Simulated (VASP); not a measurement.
# ZrB2 (P6/mmm) in VASP: notebook

ZrB2 is run at these levels: r2SCAN, r2SCAN+rVV10; tasks: relaxation of shape and atoms at fixed volume.

Everything below comes from runs of VASP 6.6.1. Logs are shortened: lines on timing, memory, paths and dates and some standing lists are left out, and cuts for length are marked.

## 1. The cell of the first run

The structure is hexagonal, space group P6/mmm (No. 191). The conventional cell has a = 3.163 Å, b = 3.163 Å, c = 3.524 Å, α = 90.00°, β = 90.00°, γ = 120.00°. Within 3.3 Å of Zr (site symmetry 6/mmm) lie 12 B at 2.54 Å and 6 Zr at 3.16 Å. B (site symmetry -6m2) has 3 B at 1.83 Å within 2.4 Å.

## 2. Relaxation of shape and atoms at fixed volume, r2SCAN

File POSCAR:

```
ZrB2
1.0
    3.1632195451      0.0000000000      0.0000000000
   -1.5816097725      2.7394284838      0.0000000000
    0.0000000000      0.0000000000      3.5239748476
Zr B
1 2
Direct
    0.0000000000      0.0000000000      0.0000000000
    0.3333333333      0.6666666667      0.5000000000
    0.6666666667      0.3333333333      0.5000000000
```

File INCAR.step1:

```
PREC = Accurate ; ENCUT = 600
ISMEAR = 0 ; SIGMA = 0.05
LREAL = F ; LASPH = T
NELM = 60 ; GGA = PE
ALGO = Normal ; EDIFF = 1E-4
LWAVE = T ; LCHARG = F
```

File INCAR.step2:

```
PREC = Accurate ; ENCUT = 600
EDIFF = 1E-6 ; ISMEAR = 0
SIGMA = 0.05 ; LREAL = F
LASPH = T ; NELM = 60
ALGO = Normal ; ISIF = 4
LWAVE = F ; LCHARG = F
METAGGA = R2SCAN ; LMIXTAU = T
IBRION = 2 ; NSW = 60
EDIFFG = -0.02 ; ISTART = 1
```

File KPOINTS:

```
regular mesh
0
Gamma
  8 8 8
```

Potentials or basis: VASP PAW PBE potentials, release 64 (Zr_sv, B).

On the command line:

```console
$ cat potpaw_PBE.64/Zr_sv/POTCAR potpaw_PBE.64/B/POTCAR > POTCAR
$ cp INCAR.step1 INCAR
$ mpirun -np 1 vasp_std > vasp.out
$ cp INCAR.step2 INCAR
$ mpirun -np 1 vasp_std > vasp.out
```

OUTCAR:

```text
PREC = Accurate
   ENCUT = 600
   EDIFF = 1E-6
   ISMEAR = 0
   LREAL = F
   LASPH = T
   NELM = 60
   ISIF = 4
   METAGGA = R2SCAN
   IBRION = 2
   NSW = 60
   EDIFFG = -0.02
   ISTART = 1

 ion  position               nearest neighbor table
   1  0.000  0.000  0.000-   2 2.54   3 2.54   2 2.54   3 2.54   2 2.54   2 2.54   3 2.54   3 2.54
                             3 2.54   3 2.54   2 2.54   2 2.54
   2  0.333  0.667  0.500-   3 1.83   3 1.83   3 1.83   1 2.54   1 2.54   1 2.54   1 2.54   1 2.54
                             1 2.54
   3  0.667  0.333  0.500-   2 1.83   2 1.83   2 1.83   1 2.54   1 2.54   1 2.54   1 2.54   1 2.54
                             1 2.54

  LATTYP: Found a hexagonal cell.
 ALAT       =     3.1632195451
 C/A-ratio  =     1.1140468745

  Lattice vectors:

 A1 = (   3.1632195451,   0.0000000000,   0.0000000000)
 A2 = (  -1.5816097725,   2.7394284838,   0.0000000000)
 A3 = (   0.0000000000,   0.0000000000,   3.5239748476)

Analysis of symmetry for initial positions (statically):
=====================================================================
 Subroutine PRICEL returns:
 Original cell was already a primitive cell.

 Routine SETGRP: Setting up the symmetry group for a
 hexagonal supercell.

 Subroutine GETGRP returns: Found 24 space group operations
 (whereof 24 operations were pure point group operations)
 out of a pool of 24 trial point group operations.

The static configuration has the point symmetry D_6h.

Analysis of symmetry for dynamics (positions and initial velocities):
=====================================================================
 Subroutine PRICEL returns:
 Original cell was already a primitive cell.

 Routine SETGRP: Setting up the symmetry group for a
 hexagonal supercell.

 Subroutine GETGRP returns: Found 24 space group operations
 (whereof 24 operations were pure point group operations)
 out of a pool of 24 trial point group operations.

The dynamic configuration has the point symmetry D_6h.

 Subroutine INISYM returns: Found 24 space group operations
 (whereof 24 operations are pure point group operations),
 and found     1 'primitive' translations

----------------------------------------------------------------------------------------

                                     Primitive cell

  volume of cell :      30.5367

  direct lattice vectors                    reciprocal lattice vectors
     3.163219545  0.000000000  0.000000000     0.316133606  0.182519822  0.000000000
    -1.581609773  2.739428484  0.000000000     0.000000000  0.365039645  0.000000000
     0.000000000  0.000000000  3.523974848     0.000000000  0.000000000  0.283770470

  length of vectors
     3.163219545  3.163219545  3.523974848     0.365039645  0.365039645  0.283770470

  position of ions in fractional coordinates (direct lattice)
     0.000000000  0.000000000  0.000000000
     0.333333333  0.666666667  0.500000000
     0.666666667  0.333333333  0.500000000

  ion indices of the primitive-cell ions
   primitive index   ion index
                 1           1
                 2           2
                 3           3

----------------------------------------------------------------------------------------

 KPOINTS: regular mesh

Automatic generation of k-mesh.
 Grid dimensions read from file:
 generate k-points for:    8    8    8

 Generating k-lattice:

  Cartesian coordinates                     Fractional coordinates (reciprocal lattice)
     0.039516701  0.022814978  0.000000000     0.125000000  0.000000000  0.000000000
     0.000000000  0.045629956  0.000000000     0.000000000  0.125000000  0.000000000
     0.000000000  0.000000000  0.035471309     0.000000000  0.000000000  0.125000000

  Length of vectors
     0.045629956  0.045629956  0.035471309

  Shift w.r.t. Gamma in fractional coordinates (k-lattice)
[... 71 lines left out ...]
     AMIX     =   0.40;   BMIX     =  1.00
     AMIX_MAG =   1.60;   BMIX_MAG =  1.00
  volume/ion in A,a.u.               =      10.18        68.69
  Fermi-wavevector in a.u.,A,eV,Ry     =   1.372645  2.593923 25.635483  1.884155
  Thomas-Fermi vector in A             =   2.498234
   LORBIT       =      0    0 simple, 1 ext, 2 COOP (PROOUT), +10 PAW based schemes
   METAGGA = R2SCAN    functional components
   LHFCALC =     F    Hartree Fock is set to
   AEXX    =    0.0000 exact exchange contribution
   IVDW    =     0    specifies the selected vdW correction
   LEPSILON=     F    determine dielectric tensor
   LRPA    =     F    only Hartree local field effects (RPA)
 conjugate gradient relaxation of ions
 non-spin polarized calculation
 Gauss-broadening in eV      SIGMA  =   0.05
  energy-cutoff  :      600.00
  volume of cell :       30.54
 maximum number of plane-waves:      1040
 NGX is ok and might be reduce to    28

--------------------------------------- Ionic step        1  -------------------------------------------

 number of electron      18.0000000 magnetization

 Free energy of the ion-electron system (eV)
  ---------------------------------------------------
  ext. energy  EPLUGINS =         0.00000000
  ---------------------------------------------------
  free energy    TOTEN  =       -40.63121087 eV

  energy without entropy =      -40.63056276  energy(sigma->0) =      -40.63088682

------------------------ aborting loop because EDIFF is reached ----------------------------------------

  FORCE on cell =-STRESS in cart. coord.  units (eV):
  Direction    XX          YY          ZZ          XY          YZ          ZX
  --------------------------------------------------------------------------------------
  -------------------------------------------------------------------------------------
  Total        0.4077130      0.4077130      0.6343536      0.0000000      0.0000000      0.0000000
  in kB       21.3915909     21.3915909     33.2828039      0.0000000      0.0000000      0.0000000
  external PRESSURE =      25.3553286 kB  Pullay stress =       0.0000000 kB

 VOLUME and BASIS-vectors are now :
 -----------------------------------------------------------------------------
  energy-cutoff  :      600.00
  volume of cell :       30.54
      direct lattice vectors                 reciprocal lattice vectors
     3.163219545  0.000000000  0.000000000     0.316133606  0.182519822  0.000000000
    -1.581609773  2.739428484  0.000000000     0.000000000  0.365039645  0.000000000
     0.000000000  0.000000000  3.523974848     0.000000000  0.000000000  0.283770470

 POSITION                                       TOTAL-FORCE (eV/Angst)
 -----------------------------------------------------------------------------------
      0.00000      0.00000      0.00000         0.000000      0.000000     -0.000000
     -0.00000      1.82629      1.76199         0.000000      0.000000     -0.000000
      1.58161      0.91314      1.76199        -0.000000      0.000000      0.000000
 -----------------------------------------------------------------------------------
    total drift:                               -0.000000      0.000000      0.000000

  FREE ENERGIE OF THE ION-ELECTRON SYSTEM (eV)
  ---------------------------------------------------
  free  energy   TOTEN  =       -40.6312108720 eV

  energy  without entropy=      -40.6305627641  energy(sigma->0) =      -40.63088682

--------------------------------------- Ionic step        2  -------------------------------------------

 number of electron      18.0000000 magnetization

 Free energy of the ion-electron system (eV)
  ---------------------------------------------------
  ext. energy  EPLUGINS =         0.00000000
  ---------------------------------------------------
  free energy    TOTEN  =       -40.63146749 eV

  energy without entropy =      -40.63081556  energy(sigma->0) =      -40.63114153

 E-fermi :  10.6853     XC(G=0): -13.4105

 val. band max:       10.5745006098   @ k =   0.1250   0.0000   0.3750
 cond. band min:      10.6926579019   @ k =   0.1250   0.1250   0.2500
 fundamental gap:      0.1181572921
 Fermi energy:        10.6852953160

 k-point     1 :       0.0000    0.0000    0.0000
  band No.  band energies     occupation
      1     -39.6611      2.00000
      2     -17.1694      2.00000
      3     -16.5680      2.00000
      4     -16.5680      2.00000
      5      -2.9603      2.00000
      6       7.9413      2.00000
      7       7.9413      2.00000
      8       8.0236      2.00000
      9       8.0850      2.00000
     10      14.3681      0.00000
     11      14.3681      0.00000
     12      15.1685      0.00000
     13      15.1685      0.00000
[... 354 lines left out ...]
  band No.  band energies     occupation
      1     -39.5407      2.00000
      2     -17.4131      2.00000
      3     -17.1661      2.00000
      4     -16.7439      2.00000
      5      -0.1810      2.00000
      6       3.1100      2.00000
      7       6.7191      2.00000
      8       7.0646      2.00000
      9       8.0804      2.00000
     10      12.4748      0.00000
     11      14.3284      0.00000
     12      16.0556      0.00000
     13      16.1529      0.00000

 [... further k-points ...]

------------------------ aborting loop because EDIFF is reached ----------------------------------------

  FORCE on cell =-STRESS in cart. coord.  units (eV):
  Direction    XX          YY          ZZ          XY          YZ          ZX
  --------------------------------------------------------------------------------------
  -------------------------------------------------------------------------------------
  Total        0.4999140      0.4999140      0.4796576      0.0000000      0.0000000      0.0000000
  in kB       26.2291255     26.2291255     25.1663242      0.0000000      0.0000000      0.0000000
  external PRESSURE =      25.8748584 kB  Pullay stress =       0.0000000 kB

 VOLUME and BASIS-vectors are now :
 -----------------------------------------------------------------------------
  energy-cutoff  :      600.00
  volume of cell :       30.54
      direct lattice vectors                 reciprocal lattice vectors
     3.159381334  0.000000000  0.000000000     0.316517664  0.182741559 -0.000000000
    -1.579690667  2.736104496  0.000000000    -0.000000000  0.365483117 -0.000000000
     0.000000000  0.000000000  3.532542332     0.000000000 -0.000000000  0.283082241

 POSITION                                       TOTAL-FORCE (eV/Angst)
 -----------------------------------------------------------------------------------
      0.00000      0.00000      3.53254        -0.000000      0.000000     -0.000000
     -0.00000      1.82407      1.76627         0.000000      0.000000     -0.000000
      1.57969      0.91203      1.76627        -0.000000     -0.000000      0.000000
 -----------------------------------------------------------------------------------
    total drift:                               -0.000000      0.000000      0.000000

  FREE ENERGIE OF THE ION-ELECTRON SYSTEM (eV)
  ---------------------------------------------------
  free  energy   TOTEN  =       -40.6314674903 eV

  energy  without entropy=      -40.6308155645  energy(sigma->0) =      -40.63114153

 reached required accuracy - stopping structural energy minimisation
```

It took 2.5 min on 1 thread of Oxide Virtual Turin-like, shared host; peak memory 0.15 GiB.

What came out:

| Property | Result |
| --- | --- |
| Free energy | -40.6315 eV |
| Energy gained by relaxing | 0.1 meV/atom |
| Ionic steps | 2 |
| Pressure after relaxing | 2.6 GPa |
| Band gap on the k mesh | zero (bands 9 and 10 overlap by 0.68 eV) |

Stress tensor (GPa, compression positive):
```
2.62 0.00 0.00
0.00 2.62 0.00
0.00 0.00 2.52
```

Step by step:
```csv
step,energy change (eV),largest force (eV/Å),pressure (GPa),volume (Å³)
1,0.0000,0.0000,2.54,30.54
2,-0.0003,0.0000,2.59,30.54
```

Final structure:
```xyz
3
Lattice="3.1594 0.0000 0.0000 -1.5797 2.7361 0.0000 0.0000 0.0000 3.5325" Properties=species:S:1:pos:R:3 pbc="T T T"
Zr    0.0000    0.0000    3.5325
B     0.0000    1.8241    1.7663
B     1.5797    0.9120    1.7663
```

Caveat: the PAW data sets were made with another functional, which shifts forces and pressure a little.

(Part 1 of 2 ends here.)

The gap in the log of VASP goes by the Fermi energy; the results here count the filled bands.